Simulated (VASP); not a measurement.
# Ba (P6_3/mmc) in VASP: single point with r2SCAN

Aim: the single point of Ba with r2SCAN.

Everything below comes from runs of VASP 6.6.1. Logs are shortened: lines on timing, memory, paths and dates and some standing lists are left out, and cuts for length are marked.

### Step 1. The cell of the first run

Symmetry: P6_3/mmc, No. 194, hexagonal system. Conventional cell: a = 4.522 Å, b = 4.522 Å, c = 7.456 Å, α = 90.00°, β = 90.00°, γ = 120.00°.

This isn't the form of Ba at room conditions, which is bcc.

### Step 2. Single point, r2SCAN

POSCAR reads:

```
Ba
1.0
    4.5217593550      0.0000000000      0.0000000000
   -2.2608796775      3.9159584713      0.0000000000
    0.0000000000      0.0000000000      7.4555206783
Ba
2
Direct
    0.3333333333      0.6666666667      0.2500000000
    0.6666666667      0.3333333333      0.7500000000
```

INCAR.step1 reads:

```
SYSTEM = Ba
ALGO     = Normal         ! electronic algorithm
EDIFF    = 1E-5           ! SCF threshold, eV
ENCUT    = 550            ! plane-wave cutoff, eV
GGA      = PE             ! functional
GGA_COMPAT= .False.      
ISMEAR   = -1             ! smearing method
LASPH    = .True.         ! aspherical terms in the spheres
LCHARG   = .False.        ! write CHGCAR
LREAL    = .False.        ! projectors in reciprocal space
LWAVE    = .True.         ! write WAVECAR
NBANDS   = 17             ! bands
NELM     = 120            ! most SCF steps
PREC     = Accurate       ! precision mode
SIGMA    = 0.1            ! smearing width, eV
```

INCAR.step2 reads:

```
SYSTEM = Ba
ALGO     = Normal         ! electronic algorithm
EDIFF    = 1E-6           ! SCF threshold, eV
ENCUT    = 550            ! plane-wave cutoff, eV
GGA_COMPAT= .False.      
ISIF     = 2              ! what is computed and relaxed
ISMEAR   = -1             ! smearing method
ISTART   = 1            
LASPH    = .True.         ! aspherical terms in the spheres
LCHARG   = .False.        ! write CHGCAR
LMIXTAU  = .True.       
LREAL    = .False.        ! projectors in reciprocal space
LWAVE    = .False.        ! write WAVECAR
METAGGA  = R2SCAN         ! meta-GGA
NBANDS   = 17             ! bands
NELM     = 120            ! most SCF steps
PREC     = Accurate       ! precision mode
SIGMA    = 0.1            ! smearing width, eV
```

KPOINTS reads:

```
k-points
0
Gamma
  6 6 3
  0 0 0
```

Potentials or basis: VASP PAW PBE potentials, release 64 (Ba_sv).

Started as:

```
$ cat potpaw_PBE.64/Ba_sv/POTCAR > POTCAR
$ cp INCAR.step1 INCAR
$ mpirun -np 1 vasp_std > vasp.out
$ cp INCAR.step2 INCAR
$ mpirun -np 1 vasp_std > vasp.out
```

OUTCAR:

```text
SYSTEM = Ba
   EDIFF = 1E-6
   ENCUT = 550
   ISIF = 2
   ISMEAR = -1
   ISTART = 1
   LASPH = .True.
   LREAL = .False.
   METAGGA = R2SCAN
   NELM = 120
   PREC = Accurate

 ion  position               nearest neighbor table
   1  0.333  0.667  0.250-   2 4.55   2 4.55   2 4.55   2 4.55   2 4.55   2 4.55
   2  0.667  0.333  0.750-   1 4.55   1 4.55   1 4.55   1 4.55   1 4.55   1 4.55

  LATTYP: Found a hexagonal cell.
 ALAT       =     4.5217593550
 C/A-ratio  =     1.6488096984

  Lattice vectors:

 A1 = (   4.5217593550,   0.0000000000,   0.0000000000)
 A2 = (  -2.2608796775,   3.9159584713,   0.0000000000)
 A3 = (   0.0000000000,   0.0000000000,   7.4555206783)

Analysis of symmetry for initial positions (statically):
=====================================================================
 Subroutine PRICEL returns:
 Original cell was already a primitive cell.

 Routine SETGRP: Setting up the symmetry group for a
 hexagonal supercell.

 Subroutine GETGRP returns: Found 24 space group operations
 (whereof 12 operations were pure point group operations)
 out of a pool of 24 trial point group operations.

The static configuration has the point symmetry D_3d.
 The point group associated with its full space group is D_6h.

Analysis of symmetry for dynamics (positions and initial velocities):
=====================================================================
 Subroutine PRICEL returns:
 Original cell was already a primitive cell.

 Routine SETGRP: Setting up the symmetry group for a
 hexagonal supercell.

 Subroutine GETGRP returns: Found 24 space group operations
 (whereof 12 operations were pure point group operations)
 out of a pool of 24 trial point group operations.

The dynamic configuration has the point symmetry D_3d.
 The point group associated with its full space group is D_6h.

 Subroutine INISYM returns: Found 24 space group operations
 (whereof 12 operations are pure point group operations),
 and found     1 'primitive' translations

----------------------------------------------------------------------------------------

                                     Primitive cell

  volume of cell :     132.0151

  direct lattice vectors                    reciprocal lattice vectors
     4.521759355  0.000000000  0.000000000     0.221152857  0.127682662  0.000000000
    -2.260879678  3.915958471  0.000000000     0.000000000  0.255365323  0.000000000
     0.000000000  0.000000000  7.455520678     0.000000000  0.000000000  0.134128794

  length of vectors
     4.521759355  4.521759355  7.455520678     0.255365323  0.255365323  0.134128794

  position of ions in fractional coordinates (direct lattice)
     0.333333333  0.666666667  0.250000000
     0.666666667  0.333333333  0.750000000

  ion indices of the primitive-cell ions
   primitive index   ion index
                 1           1
                 2           2

----------------------------------------------------------------------------------------

 KPOINTS: k-points

Automatic generation of k-mesh.
 Grid dimensions read from file:
 generate k-points for:    6    6    3

 Generating k-lattice:

  Cartesian coordinates                     Fractional coordinates (reciprocal lattice)
     0.036858809  0.021280444  0.000000000     0.166666667  0.000000000  0.000000000
     0.000000000  0.042560887  0.000000000     0.000000000  0.166666667  0.000000000
     0.000000000  0.000000000  0.044709598     0.000000000  0.000000000  0.333333333

  Length of vectors
     0.042560887  0.042560887  0.044709598

  Shift w.r.t. Gamma in fractional coordinates (k-lattice)
     0.000000000  0.000000000  0.000000000

 Subroutine IBZKPT returns following result:
 ===========================================

 Found     14 irreducible k-points:

 Following reciprocal coordinates:
            Coordinates               Weight
  0.000000  0.000000  0.000000      1.000000
  0.166667  0.000000  0.000000      6.000000
  0.333333  0.000000  0.000000      6.000000
  0.500000 -0.000000  0.000000      3.000000
  0.166667  0.166667  0.000000      6.000000
  0.333333  0.166667  0.000000     12.000000
  0.333333  0.333333  0.000000      2.000000
  0.000000  0.000000  0.333333      2.000000
  0.166667  0.000000  0.333333     12.000000
  0.333333  0.000000  0.333333     12.000000
  0.500000 -0.000000  0.333333      6.000000
  0.166667  0.166667  0.333333     12.000000
  0.333333  0.166667  0.333333     24.000000
  0.333333  0.333333  0.333333      4.000000
   k-points           NKPTS =     14   k-points in BZ     NKDIM =     14   number of bands    NBANDS=     17
   number of dos      NEDOS =    301   number of ions     NIONS =      2
   total plane-waves  NPLWV =  77760
   dimension x,y,z NGX =    36 NGY =   36 NGZ =   60
   dimension x,y,z NGXF=    72 NGYF=   72 NGZF=  120
   ions per type =               2
   NGX,Y,Z   is equivalent  to a cutoff of  13.24, 13.24, 13.38 a.u.
   NGXF,Y,Z  is equivalent  to a cutoff of  26.47, 26.47, 26.76 a.u.
 SYSTEM =  Ba
   PREC   = accura    normal or accurate (medium, high low for compatibility)
   ISTART =      1    job   : 0-new  1-cont  2-samecut
   ICHARG =      0    charge: 1-file 2-atom 10-const
   ISPIN  =      1    spin polarized calculation?
   LNONCOLLINEAR =      F non collinear calculations
   LSORBIT =      F    spin-orbit coupling
   LASPH  =      T    aspherical Exc in radial PAW
   ENCUT  =  550.0 eV  40.42 Ry    6.36 a.u.   8.65  8.65 14.26*2*pi/ulx,y,z
   NELM   =    120;   NELMIN=  2; NELMDL=  0     # of ELM steps
   EDIFF  = 0.1E-05   stopping-criterion for ELM
   LREAL  =      F    real-space projection
   EDIFFG = 0.1E-04   stopping-criterion for IOM
   NSW    =      0    number of steps for IOM
   IBRION =     -1    ionic relax: 0-MD 1-quasi-New 2-CG
   NFREE  =      0    steps in history (QN), initial steepest desc. (CG)
   ISIF   =      2    stress and relaxation
   ISYM   =      2    0-nonsym 1-usesym 2-fastsym
   POTIM  = 0.5000    time-step for ionic-motion
   TEBEG  =    0.0;   TEEND  =   0.0 temperature during run
   PSTRESS=    0.0 pullay stress
   NELECT =      20.0000    total number of electrons
   NUPDOWN=      -1.0000    fix difference up-down
   EMIN   =  10.00;   EMAX   =-10.00  energy-range for DOS
   EFERMI =   0.00;   METHOD = LEGACY
   ISMEAR =    -1;   SIGMA  =   0.10  broadening in eV -4-tet -1-fermi 0-gaus
   EFERMI_NEDOS =   21; number of points for ismear=-14 and -15
   IALGO  =     38    algorithm
   IMIX   =      4    mixing-type and parameters
     AMIX     =   0.40;   BMIX     =  1.00
     AMIX_MAG =   1.60;   BMIX_MAG =  1.00
  volume/ion in A,a.u.               =      66.01       445.44
  Fermi-wavevector in a.u.,A,eV,Ry     =   0.872724  1.649210 10.362843  0.761647
  Thomas-Fermi vector in A             =   1.992014
   LORBIT       =      0    0 simple, 1 ext, 2 COOP (PROOUT), +10 PAW based schemes
   METAGGA = R2SCAN    functional components
   LHFCALC =     F    Hartree Fock is set to
   AEXX    =    0.0000 exact exchange contribution
   IVDW    =     0    specifies the selected vdW correction
   LEPSILON=     F    determine dielectric tensor
   LRPA    =     F    only Hartree local field effects (RPA)
 non-spin polarized calculation
  energy-cutoff  :      550.00
  volume of cell :      132.02
 maximum number of plane-waves:      3887
 NGX is ok and might be reduce to    36

 number of electron      20.0000000 magnetization

 Free energy of the ion-electron system (eV)
  ---------------------------------------------------
  ext. energy  EPLUGINS =         0.00000000
  ---------------------------------------------------
  free energy    TOTEN  =       -52.85937349 eV

  energy without entropy =      -52.75118190  energy(sigma->0) =      -52.80527770

 E-fermi :   1.6297     XC(G=0):  -7.6718

 val. band max:        1.6205210046   @ k =   0.3333   0.1667   0.0000
 cond. band min:       1.6305106865   @ k =   0.3333   0.0000   0.0000
 fundamental gap:      0.0099896819
 Fermi energy:         1.6296857661

 k-point     1 :       0.0000    0.0000    0.0000
  band No.  band energies     occupation
      1     -28.4017      2.00000
      2     -28.3673      2.00000
      3     -13.3615      2.00000
      4     -13.0120      2.00000
      5     -13.0120      2.00000
      6     -12.9617      2.00000
[... 9 lines left out ...]
     16       3.9963      0.00000
     17       4.5528      0.00000

 k-point     2 :       0.1667    0.0000    0.0000
  band No.  band energies     occupation
      1     -28.3935      2.00000
      2     -28.3632      2.00000
      3     -13.3257      2.00000
      4     -13.0954      2.00000
      5     -13.0463      2.00000
      6     -13.0370      2.00000
[... 9 lines left out ...]
     16       4.0306      0.00000
     17       4.1513      0.00000

 k-point     3 :       0.3333    0.0000    0.0000
  band No.  band energies     occupation
      1     -28.3759      2.00000
      2     -28.3561      2.00000
      3     -13.2612      2.00000
      4     -13.2395      2.00000
      5     -13.2034      2.00000
      6     -13.0837      2.00000
[... 9 lines left out ...]
     16       4.9401      0.00000
     17       5.1502      0.00000

 k-point     4 :       0.5000   -0.0000    0.0000
  band No.  band energies     occupation
      1     -28.3654      2.00000
      2     -28.3542      2.00000
      3     -13.3428      2.00000
      4     -13.2775      2.00000
      5     -13.1765      2.00000
      6     -13.1060      2.00000
[... 9 lines left out ...]
     16       6.2069      0.00000
     17       6.3123      0.00000
[... 143 lines left out ...]
      1     -28.3748      2.00000
      2     -28.3634      2.00000
      3     -13.2651      2.00000
      4     -13.2125      2.00000
      5     -13.1142      2.00000
      6     -13.0772      2.00000
[... 9 lines left out ...]
     16       4.3886      0.00000
     17       5.1496      0.00000

 k-point    13 :       0.3333    0.1667    0.3333
  band No.  band energies     occupation
      1     -28.3626      2.00000
      2     -28.3570      2.00000
      3     -13.3231      2.00000
      4     -13.2956      2.00000
      5     -13.1482      2.00000
      6     -13.1068      2.00000
[... 9 lines left out ...]
     16       4.6989      0.00000
     17       5.4742      0.00000

 k-point    14 :       0.3333    0.3333    0.3333
  band No.  band energies     occupation
      1     -28.3567      2.00000
      2     -28.3567      2.00000
      3     -13.2730      2.00000
      4     -13.2730      2.00000
      5     -13.2405      2.00000
      6     -13.1804      2.00000
[... 9 lines left out ...]
     16       4.6586      0.00000
     17       5.7872      0.00000

------------------------ aborting loop because EDIFF is reached ----------------------------------------

  FORCE on cell =-STRESS in cart. coord.  units (eV):
  Direction    XX          YY          ZZ          XY          YZ          ZX
  --------------------------------------------------------------------------------------
  -------------------------------------------------------------------------------------
  Total        0.0505260      0.0505260      0.0383101      0.0000000     -0.0000000      0.0000000
  in kB        0.6131999      0.6131999      0.4649439      0.0000000     -0.0000000      0.0000000
  external PRESSURE =       0.5637812 kB  Pullay stress =       0.0000000 kB

 VOLUME and BASIS-vectors are now :
 -----------------------------------------------------------------------------
  energy-cutoff  :      550.00
  volume of cell :      132.02
      direct lattice vectors                 reciprocal lattice vectors
     4.521759355  0.000000000  0.000000000     0.221152857  0.127682662  0.000000000
    -2.260879678  3.915958471  0.000000000     0.000000000  0.255365323  0.000000000
     0.000000000  0.000000000  7.455520678     0.000000000  0.000000000  0.134128794

 POSITION                                       TOTAL-FORCE (eV/Angst)
 -----------------------------------------------------------------------------------
     -0.00000      2.61064      1.86388         0.000000     -0.000000      0.000000
      2.26088      1.30532      5.59164        -0.000000      0.000000      0.000000
 -----------------------------------------------------------------------------------
    total drift:                                0.000000     -0.000000      0.000000

  FREE ENERGIE OF THE ION-ELECTRON SYSTEM (eV)
  ---------------------------------------------------
  free  energy   TOTEN  =       -52.8593734883 eV

  energy  without entropy=      -52.7511819017  energy(sigma->0) =      -52.80527770
```

Run time: 1.8 min. Hardware: 1 thread of Intel Xeon 8481C, shared host; peak memory 0.3 GiB.

Results:

```
Free energy            : -52.8594 eV
Pressure               : 0.1 GPa
Band gap on the k mesh : zero (bands 10 and 11 overlap by 0.39 eV)
```

Caveat: the PAW data sets were made with another functional, which shifts forces and pressure a little; spin-orbit coupling is left out, which moves the levels of the heavy elements.
